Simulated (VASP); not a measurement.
# Cu (Fm-3m) in VASP: single point with PBE+D4

Aim: the single point of Cu with PBE+D4.

Program: VASP 6.6.1. These are calculated values, not measurements. Logs are shortened: lines on timing, memory, paths and dates and some standing lists are left out, and cuts for length are marked.

## 1. The cell of the first run

The structure is cubic, space group Fm-3m (No. 225). Conventional cell: a = 3.572 Å, b = 3.572 Å, c = 3.572 Å, α = 90.00°, β = 90.00°, γ = 90.00°. Within 3.3 Å of Cu (site symmetry m-3m) lie 12 Cu at 2.53 Å.

## 2. Single point, PBE+D4

Contents of INCAR:

```
SYSTEM = Cu
PREC = Accurate ; ENCUT = 600
EDIFF = 1E-6 ; ISMEAR = 0
SIGMA = 0.1 ; LREAL = .False.
LASPH = .True. ; NELM = 120
ALGO = Normal ; ISIF = 2
LWAVE = .False. ; LCHARG = .False.
GGA = PE ; IVDW = 13
NBANDS = 12 ; GGA_COMPAT = .False.
```

Contents of KPOINTS:

```
Automatic mesh
0
Gamma
  20 20 20
  0 0 0
```

Contents of POSCAR:

```
Cu
1.0
    0.0000000000      1.7861593817      1.7861593817
    1.7861593817      0.0000000000      1.7861593817
    1.7861593817      1.7861593817      0.0000000000
Cu
1
Direct
    0.0000000000      0.0000000000      0.0000000000
```

Potentials or basis: VASP PAW PBE potentials, release 64 (Cu).

Command:

```bash
$ cat potpaw_PBE.64/Cu/POTCAR > POTCAR
$ mpirun -np 1 vasp_std > vasp.out
```

OUTCAR:

```text
SYSTEM = Cu
   PREC = Accurate
   ENCUT = 600
   EDIFF = 1E-6
   ISMEAR = 0
   LREAL = .False.
   LASPH = .True.
   NELM = 120
   ISIF = 2
   GGA = PE
   IVDW = 13

 ion  position               nearest neighbor table
   1  0.000  0.000  0.000-

  LATTYP: Found a face centered cubic cell.
 ALAT       =     3.5723187634

  Lattice vectors:

 A1 = (   0.0000000000,   1.7861593817,   1.7861593817)
 A2 = (   1.7861593817,   0.0000000000,   1.7861593817)
 A3 = (   1.7861593817,   1.7861593817,   0.0000000000)

Analysis of symmetry for initial positions (statically):
=====================================================================
 Subroutine PRICEL returns:
 Original cell was already a primitive cell.

 Routine SETGRP: Setting up the symmetry group for a
 face centered cubic supercell.

 Subroutine GETGRP returns: Found 48 space group operations
 (whereof 48 operations were pure point group operations)
 out of a pool of 48 trial point group operations.

The static configuration has the point symmetry O_h .

Analysis of symmetry for dynamics (positions and initial velocities):
=====================================================================
 Subroutine PRICEL returns:
 Original cell was already a primitive cell.

 Routine SETGRP: Setting up the symmetry group for a
 face centered cubic supercell.

 Subroutine GETGRP returns: Found 48 space group operations
 (whereof 48 operations were pure point group operations)
 out of a pool of 48 trial point group operations.

The dynamic configuration has the point symmetry O_h .

 Subroutine INISYM returns: Found 48 space group operations
 (whereof 48 operations are pure point group operations),
 and found     1 'primitive' translations

----------------------------------------------------------------------------------------

                                     Primitive cell

  volume of cell :      11.3970

  direct lattice vectors                    reciprocal lattice vectors
     0.000000000  1.786159382  1.786159382    -0.279930226  0.279930226  0.279930226
     1.786159382  0.000000000  1.786159382     0.279930226 -0.279930226  0.279930226
     1.786159382  1.786159382  0.000000000     0.279930226  0.279930226 -0.279930226

  length of vectors
     2.526010822  2.526010822  2.526010822     0.484853375  0.484853375  0.484853375

  position of ions in fractional coordinates (direct lattice)
     0.000000000  0.000000000  0.000000000

  ion indices of the primitive-cell ions
   primitive index   ion index
                 1           1

----------------------------------------------------------------------------------------

 KPOINTS: Automatic mesh

Automatic generation of k-mesh.
 Grid dimensions read from file:
 generate k-points for:   20   20   20

 Generating k-lattice:

  Cartesian coordinates                     Fractional coordinates (reciprocal lattice)
    -0.013996511  0.013996511  0.013996511     0.050000000  0.000000000  0.000000000
     0.013996511 -0.013996511  0.013996511     0.000000000  0.050000000  0.000000000
     0.013996511  0.013996511 -0.013996511     0.000000000  0.000000000  0.050000000

  Length of vectors
     0.024242669  0.024242669  0.024242669

  Shift w.r.t. Gamma in fractional coordinates (k-lattice)
     0.000000000  0.000000000  0.000000000

 Subroutine IBZKPT returns following result:
 ===========================================

 Found    256 irreducible k-points:

 Following reciprocal coordinates:
            Coordinates               Weight
  0.000000  0.000000  0.000000      1.000000
  0.050000  0.000000  0.000000      8.000000
  0.100000  0.000000  0.000000      8.000000
  0.150000  0.000000  0.000000      8.000000
  0.200000  0.000000  0.000000      8.000000
  0.250000  0.000000  0.000000      8.000000
[... 16 lines left out ...]
 -0.400000  0.050000  0.000000     24.000000
 -0.350000  0.050000  0.000000     24.000000
 [... further k-points ...]
   k-points           NKPTS =    256   k-points in BZ     NKDIM =    256   number of bands    NBANDS=     12
   number of dos      NEDOS =    301   number of ions     NIONS =      1
   total plane-waves  NPLWV =   8000
   dimension x,y,z NGX =    20 NGY =   20 NGZ =   20
   dimension x,y,z NGXF=    40 NGYF=   40 NGZF=   40
   ions per type =               1
   NGX,Y,Z   is equivalent  to a cutoff of  13.16, 13.16, 13.16 a.u.
   NGXF,Y,Z  is equivalent  to a cutoff of  26.33, 26.33, 26.33 a.u.
 SYSTEM =  Cu
   PREC   = accura    normal or accurate (medium, high low for compatibility)
   ISTART =      0    job   : 0-new  1-cont  2-samecut
   ICHARG =      2    charge: 1-file 2-atom 10-const
   ISPIN  =      1    spin polarized calculation?
   LNONCOLLINEAR =      F non collinear calculations
   LSORBIT =      F    spin-orbit coupling
   LASPH  =      T    aspherical Exc in radial PAW
   ENCUT  =  600.0 eV  44.10 Ry    6.64 a.u.   5.05  5.05  5.05*2*pi/ulx,y,z
   NELM   =    120;   NELMIN=  2; NELMDL= -5     # of ELM steps
   EDIFF  = 0.1E-05   stopping-criterion for ELM
   LREAL  =      F    real-space projection
   EDIFFG = 0.1E-04   stopping-criterion for IOM
   NSW    =      0    number of steps for IOM
   IBRION =     -1    ionic relax: 0-MD 1-quasi-New 2-CG
   NFREE  =      0    steps in history (QN), initial steepest desc. (CG)
   ISIF   =      2    stress and relaxation
   ISYM   =      2    0-nonsym 1-usesym 2-fastsym
   POTIM  = 0.5000    time-step for ionic-motion
   TEBEG  =    0.0;   TEEND  =   0.0 temperature during run
   PSTRESS=    0.0 pullay stress
   NELECT =      11.0000    total number of electrons
   NUPDOWN=      -1.0000    fix difference up-down
   EMIN   =  10.00;   EMAX   =-10.00  energy-range for DOS
   EFERMI =   0.00;   METHOD = LEGACY
   ISMEAR =     0;   SIGMA  =   0.10  broadening in eV -4-tet -1-fermi 0-gaus
   EFERMI_NEDOS =   21; number of points for ismear=-14 and -15
   IALGO  =     38    algorithm
   IMIX   =      4    mixing-type and parameters
     AMIX     =   0.40;   BMIX     =  1.00
     AMIX_MAG =   1.60;   BMIX_MAG =  1.00
  volume/ion in A,a.u.               =      11.40        76.91
  Fermi-wavevector in a.u.,A,eV,Ry     =   1.617865  3.057321 35.613059  2.617486
  Thomas-Fermi vector in A             =   2.712220
   LORBIT       =      0    0 simple, 1 ext, 2 COOP (PROOUT), +10 PAW based schemes
   GGA     = PE    functional components
   LHFCALC =     F    Hartree Fock is set to
   AEXX    =    0.0000 exact exchange contribution
   IVDW    =    13    specifies the selected vdW correction
   LEPSILON=     F    determine dielectric tensor
   LRPA    =     F    only Hartree local field effects (RPA)
 non-spin polarized calculation
 Gauss-broadening in eV      SIGMA  =   0.10
  energy-cutoff  :      600.00
  volume of cell :       11.40
 maximum number of plane-waves:       392
   NGX =  9   NGY =  9   NGZ =  9

 number of electron      11.0000013 magnetization

 Free energy of the ion-electron system (eV)
  ---------------------------------------------------
  ext. energy  EPLUGINS =         0.00000000
  ---------------------------------------------------
  free energy    TOTEN  =        -3.71463298 eV

  energy without entropy =       -3.71336218  energy(sigma->0) =       -3.71399758

 E-fermi :   8.0121     XC(G=0): -12.9340

 val. band max:        8.0107608324   @ k =   0.5000   0.2500   0.1000
 cond. band min:       8.0601595978   @ k =  -0.4500   0.1000   0.0000
 fundamental gap:      0.0493987654
 Fermi energy:         8.0120950784

 k-point     1 :       0.0000    0.0000    0.0000
  band No.  band energies     occupation
      1      -1.5905      2.00000
      2       4.8982      2.00000
      3       4.8982      2.00000
      4       4.8982      2.00000
      5       5.7671      2.00000
      6       5.7671      2.00000
      7      30.9141      0.00000
      8      33.8382      0.00000
      9      33.8382      0.00000
     10      33.8382      0.00000
     11      36.3644      0.00000
     12      36.3644      0.00000

 k-point     2 :       0.0500    0.0000    0.0000
  band No.  band energies     occupation
      1      -1.4969      2.00000
      2       4.8774      2.00000
      3       4.9165      2.00000
      4       4.9165      2.00000
      5       5.7596      2.00000
      6       5.7596      2.00000
      7      30.4576      0.00000
      8      32.5455      0.00000
      9      33.5304      0.00000
     10      33.5304      0.00000
     11      36.8012      0.00000
     12      36.8012      0.00000

 k-point     3 :       0.1000    0.0000    0.0000
  band No.  band energies     occupation
      1      -1.2187      2.00000
      2       4.8198      2.00000
      3       4.9658      2.00000
      4       4.9658      2.00000
      5       5.7428      2.00000
      6       5.7428      2.00000
      7      28.5095      0.00000
      8      31.7714      0.00000
      9      32.9339      0.00000
     10      32.9339      0.00000
     11      37.7477      0.00000
     12      37.7477      0.00000

 k-point     4 :       0.1500    0.0000    0.0000
  band No.  band energies     occupation
      1      -0.7647      2.00000
      2       4.7398      2.00000
      3       5.0265      2.00000
      4       5.0265      2.00000
      5       5.7349      2.00000
      6       5.7349      2.00000
      7      25.9269      0.00000
      8      31.5027      0.00000
      9      32.3379      0.00000
     10      32.3379      0.00000
     11      38.1754      0.00000
     12      38.6346      0.00000

 k-point     5 :       0.2000    0.0000    0.0000
  band No.  band energies     occupation
      1      -0.1527      2.00000
      2       4.6621      2.00000
      3       5.0667      2.00000
      4       5.0667      2.00000
      5       5.7652      2.00000
      6       5.7652      2.00000
      7      23.3133      0.00000
      8      31.2123      0.00000
      9      31.8228      0.00000
     10      31.8228      0.00000
     11      38.1802      0.00000
     12      38.2854      0.00000
[... 228 lines left out ...]
      1       2.8014      2.00000
      2       4.8284      2.00000
      3       4.8942      2.00000
      4       5.9826      2.00000
      5       6.3691      2.00000
      6       7.3306      2.00000
      7      12.0783      0.00000
      8      28.6939      0.00000
      9      29.8779      0.00000
     10      30.0572      0.00000
     11      34.5153      0.00000
     12      34.7100      0.00000

 k-point    22 :      -0.4500    0.0500    0.0000
  band No.  band energies     occupation
      1       2.7847      2.00000
      2       4.8368      2.00000
      3       4.8947      2.00000
      4       5.9614      2.00000
      5       6.3301      2.00000
      6       7.2122      2.00000
      7      12.3128      0.00000
      8      28.4482      0.00000
      9      30.0215      0.00000
     10      30.3872      0.00000
     11      34.1287      0.00000
     12      34.9706      0.00000

 k-point    23 :      -0.4000    0.0500    0.0000
  band No.  band energies     occupation
      1       2.6449      2.00000
      2       4.8709      2.00000
      3       4.9201      2.00000
      4       5.6357      2.00000
      5       6.2359      2.00000
      6       6.7064      2.00000
      7      13.6562      0.00000
      8      28.2824      0.00000
      9      30.2273      0.00000
     10      31.0510      0.00000
     11      33.9428      0.00000
     12      35.3559      0.00000

 k-point    24 :      -0.3500    0.0500    0.0000
  band No.  band energies     occupation
      1       2.2950      2.00000
      2       4.9245      2.00000
      3       4.9668      2.00000
      4       5.0921      2.00000
      5       6.0995      2.00000
      6       6.3941      2.00000
      7      15.5317      0.00000
      8      28.2378      0.00000
      9      30.6161      0.00000
     10      31.7972      0.00000
     11      34.0174      0.00000
     12      35.8173      0.00000

 [... further k-points ...]

------------------------ aborting loop because EDIFF is reached ----------------------------------------

  DFT-D4 for vdW energy calculation

  Edisp (eV):   -0.57935

  FORCE on cell =-STRESS in cart. coord.  units (eV):
  Direction    XX          YY          ZZ          XY          YZ          ZX
  --------------------------------------------------------------------------------------
  -------------------------------------------------------------------------------------
  Total       0.05102     0.05102     0.05102    -0.00000    -0.00000    -0.00000
  in kB       7.17247     7.17247     7.17247    -0.00000    -0.00000    -0.00000
  external pressure =        7.17 kB  Pullay stress =        0.00 kB

 VOLUME and BASIS-vectors are now :
 -----------------------------------------------------------------------------
  energy-cutoff  :      600.00
  volume of cell :       11.40
      direct lattice vectors                 reciprocal lattice vectors
     0.000000000  1.786159382  1.786159382    -0.279930226  0.279930226  0.279930226
     1.786159382  0.000000000  1.786159382     0.279930226 -0.279930226  0.279930226
     1.786159382  1.786159382  0.000000000     0.279930226  0.279930226 -0.279930226

 POSITION                                       TOTAL-FORCE (eV/Angst)
 -----------------------------------------------------------------------------------
      0.00000      0.00000      0.00000         0.000000     -0.000000      0.000000
 -----------------------------------------------------------------------------------
    total drift:                                0.000000      0.000000      0.000000

  FREE ENERGIE OF THE ION-ELECTRON SYSTEM (eV)
  ---------------------------------------------------
  free  energy   TOTEN  =        -4.2939786763 eV

  energy  without entropy=       -4.2927078732  energy(sigma->0) =       -4.29334327
```

It used 36 s of CPU time on 1 thread of Intel Xeon 8481C, with other jobs on the host.

What came out:

```
Free energy                : -4.2940 eV
Pressure                   : 0.7 GPa
Band gap on the k mesh     : zero (an odd number of electrons rules out a gap without spin polarisation)
Dispersion energy per atom : -0.579 eV
```

The gap in the log of VASP goes by the Fermi energy; the results here count the filled bands.